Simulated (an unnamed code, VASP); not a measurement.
# Ca in VASP and in the unnamed code

```
Ca
1.0
     6.11737    0.00000    0.00000
    -3.05868    5.29779    0.00000
     0.00000    0.00000    3.65139
Ca
3
Direct
  0.00000 0.00000 0.00000
  0.33333 0.66667 0.50000
  0.66667 0.33333 0.50000
```

Alike in both runs: task single point; functional PBEsol; k mesh 7 × 7 × 10; occupations fermi-dirac, width 0.1 eV; no spin polarisation.

|  | VASP | unnamed code |
| --- | --- | --- |
| version | VASP 6.6.1 | unnamed code |
| potentials or method | VASP PAW PBE potentials, release 64 (Ca_sv) | plane waves (420 eV) with PAW, scalar-relativistic |
| plane-wave cutoff (eV) | 520 | 420 |
| valence electrons in the cell | 30 | 30 |

```csv
,VASP,unnamed code,unnamed code less VASP
pressure (GPa),0.8,0.8,-0.01
```

VASP's potentials were made for PBE, not for PBEsol, and the unnamed code warns of the same on its side.
